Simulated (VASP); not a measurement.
# Hf3Os (Pm-3m) in VASP: further runs

The runs below take Hf3Os through single point, with LDA.

All numbers are computed with VASP 6.6.1; they aren't measurements. Logs are shortened: lines on timing, memory, paths and dates and some standing lists are left out, and cuts for length are marked.

## Step 1: The cell of the first run

It takes space group Pm-3m (No. 221, cubic). The conventional cell has a = 4.186 Å, b = 4.186 Å, c = 4.186 Å, α = 90.00°, β = 90.00°, γ = 90.00°. Within 3.9 Å of Hf (site symmetry 4/mmm) lie 8 Hf at 2.96 Å and 4 Os at 2.96 Å. Within 3.9 Å of Os (site symmetry m-3m) lie 12 Hf at 2.96 Å.

## Step 2: Single point, LDA

INCAR

```
PREC = Accurate
ENCUT = 600
EDIFF = 1E-6
ISMEAR = 1
SIGMA = 0.05
LREAL = F
LASPH = T
NELM = 120
ALGO = Normal
ISIF = 2
LWAVE = F
LCHARG = F
NBANDS = 27
GGA_COMPAT = F
```

KPOINTS

```
Automatic mesh
0
Gamma
  4 4 4
```

POSCAR

```
Hf3Os
1.0
    4.1864652569      0.0000000000      0.0000000000
    0.0000000000      4.1864652569      0.0000000000
    0.0000000000      0.0000000000      4.1864652569
Hf Os
3 1
Direct
    0.0000000000      0.0000000000      0.0000000000
    0.0000000000      0.5000000000      0.5000000000
    0.5000000000      0.0000000000      0.5000000000
    0.5000000000      0.5000000000      0.0000000000
```

Potentials or basis: VASP PAW LDA potentials, release 64 (Hf_pv, Os).

On the command line:

```bash
cat potpaw_LDA.64/Hf_pv/POTCAR potpaw_LDA.64/Os/POTCAR > POTCAR
mpirun -np 1 vasp_std > vasp.out
```

OUTCAR:

```text
PREC = Accurate
   ENCUT = 600
   EDIFF = 1E-6
   ISMEAR = 1
   LREAL = F
   LASPH = T
   NELM = 120
   ISIF = 2

 ion  position               nearest neighbor table
   1  0.000  0.000  0.000-   2 2.96   3 2.96   4 2.96   2 2.96   3 2.96   2 2.96   4 2.96   2 2.96
                             3 2.96   4 2.96   3 2.96   4 2.96
   2  0.000  0.500  0.500-   1 2.96   3 2.96   4 2.96   1 2.96   4 2.96   1 2.96   3 2.96   1 2.96
                             3 2.96   4 2.96   4 2.96   3 2.96
   3  0.500  0.000  0.500-   1 2.96   2 2.96   4 2.96   1 2.96   4 2.96   2 2.96   4 2.96   4 2.96
                             1 2.96   2 2.96   1 2.96   2 2.96
   4  0.500  0.500  0.000-   1 2.96   2 2.96   3 2.96   2 2.96   3 2.96   1 2.96   3 2.96   3 2.96
                             1 2.96   2 2.96   2 2.96   1 2.96

  LATTYP: Found a simple cubic cell.
 ALAT       =     4.1864652569

  Lattice vectors:

 A1 = (   4.1864652569,   0.0000000000,   0.0000000000)
 A2 = (   0.0000000000,   4.1864652569,   0.0000000000)
 A3 = (   0.0000000000,   0.0000000000,   4.1864652569)

Analysis of symmetry for initial positions (statically):
=====================================================================
 Subroutine PRICEL returns:
 Original cell was already a primitive cell.

 Routine SETGRP: Setting up the symmetry group for a
 simple cubic supercell.

 Subroutine GETGRP returns: Found 48 space group operations
 (whereof 16 operations were pure point group operations)
 out of a pool of 48 trial point group operations.

The static configuration has the point symmetry D_4h.
 The point group associated with its full space group is O_h .

Analysis of symmetry for dynamics (positions and initial velocities):
=====================================================================
 Subroutine PRICEL returns:
 Original cell was already a primitive cell.

 Routine SETGRP: Setting up the symmetry group for a
 simple cubic supercell.

 Subroutine GETGRP returns: Found 48 space group operations
 (whereof 16 operations were pure point group operations)
 out of a pool of 48 trial point group operations.

The dynamic configuration has the point symmetry D_4h.
 The point group associated with its full space group is O_h .

 Subroutine INISYM returns: Found 48 space group operations
 (whereof 16 operations are pure point group operations),
[... 81 lines left out ...]
   LSORBIT =      F    spin-orbit coupling
   LASPH  =      T    aspherical Exc in radial PAW
   ENCUT  =  600.0 eV  44.10 Ry    6.64 a.u.   8.36  8.36  8.36*2*pi/ulx,y,z
   NELM   =    120;   NELMIN=  2; NELMDL= -5     # of ELM steps
   EDIFF  = 0.1E-05   stopping-criterion for ELM
   LREAL  =      F    real-space projection
   EDIFFG = 0.1E-04   stopping-criterion for IOM
   NSW    =      0    number of steps for IOM
   IBRION =     -1    ionic relax: 0-MD 1-quasi-New 2-CG
   NFREE  =      0    steps in history (QN), initial steepest desc. (CG)
   ISIF   =      2    stress and relaxation
   ISYM   =      2    0-nonsym 1-usesym 2-fastsym
   POTIM  = 0.5000    time-step for ionic-motion
   TEBEG  =    0.0;   TEEND  =   0.0 temperature during run
   PSTRESS=    0.0 pullay stress
   NELECT =      38.0000    total number of electrons
   NUPDOWN=      -1.0000    fix difference up-down
   EMIN   =  10.00;   EMAX   =-10.00  energy-range for DOS
   EFERMI =   0.00;   METHOD = LEGACY
   ISMEAR =     1;   SIGMA  =   0.05  broadening in eV -4-tet -1-fermi 0-gaus
   EFERMI_NEDOS =   21; number of points for ismear=-14 and -15
   IALGO  =     38    algorithm
   IMIX   =      4    mixing-type and parameters
     AMIX     =   0.40;   BMIX     =  1.00
     AMIX_MAG =   1.60;   BMIX_MAG =  1.00
  volume/ion in A,a.u.               =      18.34       123.79
  Fermi-wavevector in a.u.,A,eV,Ry     =   1.314685  2.484395 23.516282  1.728398
  Thomas-Fermi vector in A             =   2.444921
   LORBIT       =      0    0 simple, 1 ext, 2 COOP (PROOUT), +10 PAW based schemes
   GGA     = CA    functional components
   LHFCALC =     F    Hartree Fock is set to
   AEXX    =    0.0000 exact exchange contribution
   IVDW    =     0    specifies the selected vdW correction
   LEPSILON=     F    determine dielectric tensor
   LRPA    =     F    only Hartree local field effects (RPA)
 non-spin polarized calculation
 Methfessel and Paxton  Order N= 1 SIGMA  =   0.05
  energy-cutoff  :      600.00
  volume of cell :       73.37
 maximum number of plane-waves:      2469
 NGX is ok and might be reduce to    36

 number of electron      38.0000005 magnetization

 Free energy of the ion-electron system (eV)
  ---------------------------------------------------
  ext. energy  EPLUGINS =         0.00000000
  ---------------------------------------------------
  free energy    TOTEN  =       -44.96790784 eV

  energy without entropy =      -44.96800974  energy(sigma->0) =      -44.96794181

 E-fermi :   6.0687     XC(G=0): -12.4683

 val. band max:        6.0480967033   @ k =   0.5000   0.5000   0.2500
 cond. band min:       6.1146326241   @ k =   0.2500   0.2500   0.2500
 fundamental gap:      0.0665359208
 Fermi energy:         6.0687302063

 k-point     1 :       0.0000    0.0000    0.0000
  band No.  band energies     occupation
      1     -24.5228      2.00000
      2     -24.5228      2.00000
      3     -24.5228      2.00000
      4     -23.8672      2.00000
      5     -23.8672      2.00000
      6     -23.8672      2.00000
[... 289 lines left out ...]
     26      11.2063      0.00000
     27      11.2063      0.00000

------------------------ aborting loop because EDIFF is reached ----------------------------------------

  FORCE on cell =-STRESS in cart. coord.  units (eV):
  Direction    XX          YY          ZZ          XY          YZ          ZX
  --------------------------------------------------------------------------------------
  -------------------------------------------------------------------------------------
  Total       -0.0731725     -0.0731725     -0.0731725      0.0000000      0.0000000     -0.0000000
  in kB       -1.5977761     -1.5977761     -1.5977761      0.0000000      0.0000000     -0.0000000
  external PRESSURE =      -1.5977761 kB  Pullay stress =       0.0000000 kB

 VOLUME and BASIS-vectors are now :
 -----------------------------------------------------------------------------
  energy-cutoff  :      600.00
  volume of cell :       73.37
      direct lattice vectors                 reciprocal lattice vectors
     4.186465257  0.000000000  0.000000000     0.238864994  0.000000000  0.000000000
     0.000000000  4.186465257  0.000000000     0.000000000  0.238864994  0.000000000
     0.000000000  0.000000000  4.186465257     0.000000000  0.000000000  0.238864994

 POSITION                                       TOTAL-FORCE (eV/Angst)
 -----------------------------------------------------------------------------------
      0.00000      0.00000      0.00000         0.000000      0.000000      0.000000
      0.00000      2.09323      2.09323         0.000000      0.000000      0.000000
      2.09323      0.00000      2.09323         0.000000      0.000000      0.000000
      2.09323      2.09323      0.00000         0.000000      0.000000      0.000000
 -----------------------------------------------------------------------------------
    total drift:                                0.000000      0.000000      0.000000

  FREE ENERGIE OF THE ION-ELECTRON SYSTEM (eV)
  ---------------------------------------------------
  free  energy   TOTEN  =       -44.9679078377 eV

  energy  without entropy=      -44.9680097437  energy(sigma->0) =      -44.96794181
```

It took 23 s on 1 thread of Intel Xeon 8481C, shared host; peak memory 0.18 GiB.

What came out:

* Free energy: -44.9679 eV
* Pressure: -0.2 GPa
* Band gap on the k mesh: zero (bands 19 and 20 overlap by 1.76 eV)

Caveat: the k points lie up to 0.38 Å⁻¹ apart, too coarse for converged energies and pressures of a metal; spin-orbit coupling is left out, which moves the levels of the heavy elements.

## Step 3: Single point, LDA

INCAR

```
SYSTEM = Hf3Os
ALGO = Normal
EDIFF = 1E-6
ENCUT = 600
GGA = CA
GGA_COMPAT = .False.
ISIF = 2
ISMEAR = 1
LASPH = .True.
LCHARG = .False.
LREAL = .False.
LWAVE = .False.
NBANDS = 27
NELM = 120
PREC = Accurate
SIGMA = 0.05
```

KPOINTS

```
k-points
0
Gamma
  4 4 4
  0 0 0
```

POSCAR is that of step 2.

Potentials or basis: VASP PAW LDA potentials, release 64 (Hf_pv, Os).

On the command line:

```bash
cat potpaw_LDA.64/Hf_pv/POTCAR potpaw_LDA.64/Os/POTCAR > POTCAR
mpirun -np 1 vasp_std > vasp.out
```

Run time: 16 s. Hardware: 1 thread of Intel Xeon 8481C, shared host; peak memory 0.18 GiB.

It converged, with:

```yaml
Free_energy: -44.9679 eV
Pressure: -0.2 GPa
Band_gap_on_the_k_mesh: zero (bands 19 and 20 overlap by 1.76 eV)
```

Levels at points of the mesh, in eV from the Fermi level:
| k point | band 16 | band 17 | band 18 | band 19 | band 20 | band 21 | band 22 | band 23 |
| --- | --- | --- | --- | --- | --- | --- | --- | --- |
| (0.00, 0.00, 0.00) | -3.64 | 0.22 | 0.22 | 0.22 | 2.54 | 2.54 | 3.31 | 3.31 |
| (0.50, 0.00, 0.00) | -1.98 | -1.29 | -1.03 | -0.74 | -0.74 | 1.53 | 2.00 | 2.00 |
| (0.50, 0.50, 0.00) | -2.04 | -1.03 | -0.99 | -0.82 | -0.45 | -0.39 | -0.39 | 2.52 |
| (0.50, 0.50, 0.50) | -0.22 | -0.22 | -0.22 | 0.95 | 0.95 | 0.95 | 1.07 | 1.07 |

Caveat: the k points lie up to 0.38 Å⁻¹ apart, too coarse for converged energies and pressures of a metal; spin-orbit coupling is left out, which moves the levels of the heavy elements.

The gap in the log of VASP goes by the Fermi energy; the results here count the filled bands.